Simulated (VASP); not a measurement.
# Nb (Im-3m) in VASP: a series of runs

Runs on Nb. Level: LDA. Tasks: single point.

All numbers are computed with VASP 6.6.1; they aren't measurements. Logs are shortened: lines on timing, memory, paths and dates and some standing lists are left out, and cuts for length are marked.

## (1) The cell of the first run

Symmetry: Im-3m, No. 229, cubic system. Conventional cell: a = 3.361 Å, b = 3.361 Å, c = 3.361 Å, α = 90.00°, β = 90.00°, γ = 90.00°. Within 3.8 Å of Nb (site symmetry m-3m) lie 14 Nb at 2.91 to 3.36 Å.

## (2) Single point, LDA

The input, INCAR:

```
PREC = Accurate
ENCUT = 500
EDIFF = 1E-6
ISMEAR = -1
SIGMA = 0.05
LREAL = False
LASPH = True
NELM = 120
ALGO = Normal
ISIF = 2
LWAVE = False
LCHARG = False
NBANDS = 12
GGA_COMPAT = False
```

The input, KPOINTS:

```
Automatic mesh
0
Gamma
  14 14 14
```

The input, POSCAR:

```
Nb
1.0
   -1.6804258240      1.6804258240      1.6804258240
    1.6804258240     -1.6804258240      1.6804258240
    1.6804258240      1.6804258240     -1.6804258240
Nb
1
Direct
    0.0000000000      0.0000000000      0.0000000000
```

Potentials or basis: VASP PAW LDA potentials, release 64 (Nb_sv).

Launch:

```
$ cat potpaw_LDA.64/Nb_sv/POTCAR > POTCAR
$ mpirun -np 1 vasp_std > vasp.out
```

OUTCAR:

```text
PREC = Accurate
   ENCUT = 500
   EDIFF = 1E-6
   ISMEAR = -1
   LREAL = False
   LASPH = True
   NELM = 120
   ISIF = 2

 ion  position               nearest neighbor table
   1  0.000  0.000  0.000-

  LATTYP: Found a body centered cubic cell.
 ALAT       =     3.3608516480

  Lattice vectors:

 A1 = (  -1.6804258240,   1.6804258240,   1.6804258240)
 A2 = (   1.6804258240,  -1.6804258240,   1.6804258240)
 A3 = (   1.6804258240,   1.6804258240,  -1.6804258240)

Analysis of symmetry for initial positions (statically):
=====================================================================
 Subroutine PRICEL returns:
 Original cell was already a primitive cell.

 Routine SETGRP: Setting up the symmetry group for a
 body centered cubic supercell.

 Subroutine GETGRP returns: Found 48 space group operations
 (whereof 48 operations were pure point group operations)
 out of a pool of 48 trial point group operations.

The static configuration has the point symmetry O_h .

Analysis of symmetry for dynamics (positions and initial velocities):
=====================================================================
 Subroutine PRICEL returns:
 Original cell was already a primitive cell.

 Routine SETGRP: Setting up the symmetry group for a
 body centered cubic supercell.

 Subroutine GETGRP returns: Found 48 space group operations
 (whereof 48 operations were pure point group operations)
 out of a pool of 48 trial point group operations.

The dynamic configuration has the point symmetry O_h .

 Subroutine INISYM returns: Found 48 space group operations
 (whereof 48 operations are pure point group operations),
 and found     1 'primitive' translations

----------------------------------------------------------------------------------------

                                     Primitive cell

  volume of cell :      18.9810

  direct lattice vectors                    reciprocal lattice vectors
    -1.680425824  1.680425824  1.680425824     0.000000000  0.297543630  0.297543630
     1.680425824 -1.680425824  1.680425824     0.297543630  0.000000000  0.297543630
     1.680425824  1.680425824 -1.680425824     0.297543630  0.297543630  0.000000000

  length of vectors
     2.910582906  2.910582906  2.910582906     0.420790237  0.420790237  0.420790237

  position of ions in fractional coordinates (direct lattice)
[... 81 lines left out ...]
   IBRION =     -1    ionic relax: 0-MD 1-quasi-New 2-CG
   NFREE  =      0    steps in history (QN), initial steepest desc. (CG)
   ISIF   =      2    stress and relaxation
   ISYM   =      2    0-nonsym 1-usesym 2-fastsym
   POTIM  = 0.5000    time-step for ionic-motion
   TEBEG  =    0.0;   TEEND  =   0.0 temperature during run
   PSTRESS=    0.0 pullay stress
   NELECT =      13.0000    total number of electrons
   NUPDOWN=      -1.0000    fix difference up-down
   EMIN   =  10.00;   EMAX   =-10.00  energy-range for DOS
   EFERMI =   0.00;   METHOD = LEGACY
   ISMEAR =    -1;   SIGMA  =   0.05  broadening in eV -4-tet -1-fermi 0-gaus
   EFERMI_NEDOS =   21; number of points for ismear=-14 and -15
   IALGO  =     38    algorithm
   IMIX   =      4    mixing-type and parameters
     AMIX     =   0.40;   BMIX     =  1.00
     AMIX_MAG =   1.60;   BMIX_MAG =  1.00
  volume/ion in A,a.u.               =      18.98       128.09
  Fermi-wavevector in a.u.,A,eV,Ry     =   1.443056  2.726981 28.332928  2.082411
  Thomas-Fermi vector in A             =   2.561507
   LORBIT       =      0    0 simple, 1 ext, 2 COOP (PROOUT), +10 PAW based schemes
   GGA     = CA    functional components
   LHFCALC =     F    Hartree Fock is set to
   AEXX    =    0.0000 exact exchange contribution
   IVDW    =     0    specifies the selected vdW correction
   LEPSILON=     F    determine dielectric tensor
   LRPA    =     F    only Hartree local field effects (RPA)
 non-spin polarized calculation
  energy-cutoff  :      500.00
  volume of cell :       18.98
 maximum number of plane-waves:       496
 NGX is ok and might be reduce to    24

 number of electron      12.9999999 magnetization

 Free energy of the ion-electron system (eV)
  ---------------------------------------------------
  ext. energy  EPLUGINS =         0.00000000
  ---------------------------------------------------
  free energy    TOTEN  =       -11.15772493 eV

  energy without entropy =      -11.14312677  energy(sigma->0) =      -11.15042585

 E-fermi :  10.2696     XC(G=0): -12.4492

 val. band max:       10.2558000778   @ k =  -0.1429   0.2143   0.0714
 cond. band min:      10.2706666682   @ k =   0.5000   0.5000   0.1429
 fundamental gap:      0.0148665904
 Fermi energy:        10.2696296746

 k-point     1 :       0.0000    0.0000    0.0000
  band No.  band energies     occupation
      1     -43.8720      2.00000
      2     -19.4262      2.00000
      3     -19.4262      2.00000
      4     -19.4262      2.00000
      5       4.4503      2.00000
      6      10.6169      0.00193
      7      10.6169      0.00193
      8      10.6169      0.00193
      9      13.3469      0.00000
     10      13.3469      0.00000
     11      24.3676      0.00000
     12      24.3676      0.00000
[... 331 lines left out ...]
 k-point    24 :       0.3571    0.2857    0.0000
  band No.  band energies     occupation
      1     -43.6446      2.00000
      2     -20.3221      2.00000
      3     -20.1428      2.00000
      4     -19.5716      2.00000
      5       8.1631      2.00000
      6       9.1809      2.00000
      7       9.7677      1.99991
      8      13.5409      0.00000
      9      13.9845      0.00000
     10      19.8294      0.00000
     11      19.8662      0.00000
     12      21.6100      0.00000

 [... further k-points ...]

------------------------ aborting loop because EDIFF is reached ----------------------------------------

  FORCE on cell =-STRESS in cart. coord.  units (eV):
  Direction    XX          YY          ZZ          XY          YZ          ZX
  --------------------------------------------------------------------------------------
  -------------------------------------------------------------------------------------
  Total       -1.9004136     -1.9004136     -1.9004136     -0.0000000      0.0000000     -0.0000000
  in kB     -160.4134115   -160.4134115   -160.4134115     -0.0000000      0.0000000     -0.0000000
  external PRESSURE =    -160.4134115 kB  Pullay stress =       0.0000000 kB

 VOLUME and BASIS-vectors are now :
 -----------------------------------------------------------------------------
  energy-cutoff  :      500.00
  volume of cell :       18.98
      direct lattice vectors                 reciprocal lattice vectors
    -1.680425824  1.680425824  1.680425824     0.000000000  0.297543630  0.297543630
     1.680425824 -1.680425824  1.680425824     0.297543630  0.000000000  0.297543630
     1.680425824  1.680425824 -1.680425824     0.297543630  0.297543630  0.000000000

 POSITION                                       TOTAL-FORCE (eV/Angst)
 -----------------------------------------------------------------------------------
      0.00000      0.00000      0.00000        -0.000000      0.000000     -0.000000
 -----------------------------------------------------------------------------------
    total drift:                                0.000000      0.000000      0.000000

  FREE ENERGIE OF THE ION-ELECTRON SYSTEM (eV)
  ---------------------------------------------------
  free  energy   TOTEN  =       -11.1577249263 eV

  energy  without entropy=      -11.1431267659  energy(sigma->0) =      -11.15042585
```

OSZICAR:

```text
N       E                     dE             d eps       ncg     rms          rms(c)
DAV:   1     0.120751830156E+03    0.12075E+03   -0.69290E+03  2504   0.104E+03
DAV:   2    -0.636742246860E+01   -0.12712E+03   -0.12232E+03  2772   0.403E+02
DAV:   3    -0.114203547751E+02   -0.50529E+01   -0.48300E+01  3744   0.713E+01
DAV:   4    -0.116739447121E+02   -0.25359E+00   -0.25182E+00  3536   0.141E+01
DAV:   5    -0.116846974722E+02   -0.10753E-01   -0.10750E-01  3772   0.253E+00    0.660E+00
DAV:   6    -0.112142088793E+02    0.47049E+00   -0.67366E-01  4076   0.105E+01    0.223E+00
DAV:   7    -0.111559511716E+02    0.58258E-01   -0.17510E-01  4132   0.513E+00    0.865E-01
DAV:   8    -0.111576945660E+02   -0.17434E-02   -0.10511E-02  3160   0.132E+00    0.716E-02
DAV:   9    -0.111577212732E+02   -0.26707E-04   -0.91328E-04  4268   0.332E-01    0.261E-02
DAV:  10    -0.111577272243E+02   -0.59512E-05   -0.12360E-05  3188   0.398E-02    0.138E-02
DAV:  11    -0.111577249972E+02    0.22271E-05   -0.48909E-06  3240   0.355E-02    0.303E-03
DAV:  12    -0.111577249263E+02    0.70946E-07   -0.17728E-07  1736   0.738E-03
   1 F= -.11157725E+02 E0= -.11150426E+02  d E =-.145982E-01
```

stdout:

```text
POSCAR found type information on POSCAR Nb
 POSCAR found :  1 types and       1 ions
 scaLAPACK will be used
 LDA part: xc-table for (Slater(with rela. corr.)+CA(PZ))
 , standard interpolation
 POSCAR, INCAR and KPOINTS ok, starting setup
 FFT: planning ... GRIDC
 FFT: planning ... GRID_SOFT
 FFT: planning ... GRID
 WAVECAR not read
 entering main loop
```

Wall time 37 s (1 thread of Intel Xeon (Emerald Rapids), shared host); peak memory 0.14 GiB.

What came out:

```yaml
Free_energy: -11.1577 eV
Pressure: -16.0 GPa
Band_gap_on_the_k_mesh: zero (an odd number of electrons rules out a gap without spin polarisation)
```

Caveat: the cell stands under tension.

## (3) Single point, LDA

This run uses another cell than the first one, of 19.53 Å³/atom.

The input, INCAR:

```
ALGO = Normal ; EDIFF = 1E-6
ENCUT = 500 ; GGA = CA
GGA_COMPAT = False ; ISIF = 2
ISMEAR = -1 ; LASPH = True
LCHARG = True ; LELF = True
LREAL = False ; LVHAR = True
LWAVE = False ; NBANDS = 12
NELM = 120 ; PREC = Accurate
SIGMA = 0.05
```

The input, KPOINTS:

```
k-points
0
Gamma
  14 14 14
```

The input, POSCAR:

```
Nb
1.0
   -1.6965847559      1.6965847559      1.6965847559
    1.6965847559     -1.6965847559      1.6965847559
    1.6965847559      1.6965847559     -1.6965847559
Nb
1
Direct
    0.0000000000      0.0000000000      0.0000000000
```

Potentials or basis: VASP PAW LDA potentials, release 64 (Nb_sv).

Launch:

```
$ cat potpaw_LDA.64/Nb_sv/POTCAR > POTCAR
$ mpirun -np 1 vasp_std > vasp.out
```

Wall time 14 s (1 thread of Intel Xeon 8481C, shared host); peak memory 0.14 GiB.

It converged, with:

```yaml
Free_energy: -11.0970 eV
Pressure: -19.5 GPa
Band_gap_on_the_k_mesh: zero (an odd number of electrons rules out a gap without spin polarisation)
```

Levels at points of the mesh, in eV from the Fermi level:
```
           k point  band 4  band 5  band 6  band 7  band 8  band 9
(0.00, 0.00, 0.00)  -29.79   -5.75    0.35    0.35    0.35    2.99
(0.50, 0.00, 0.00)  -29.80   -3.41   -1.46    1.99    2.98    3.59
(0.50, 0.50, 0.50)  -30.53   -3.29   -3.29    5.07    5.07    5.07
```

Caveat: the cell stands under tension.
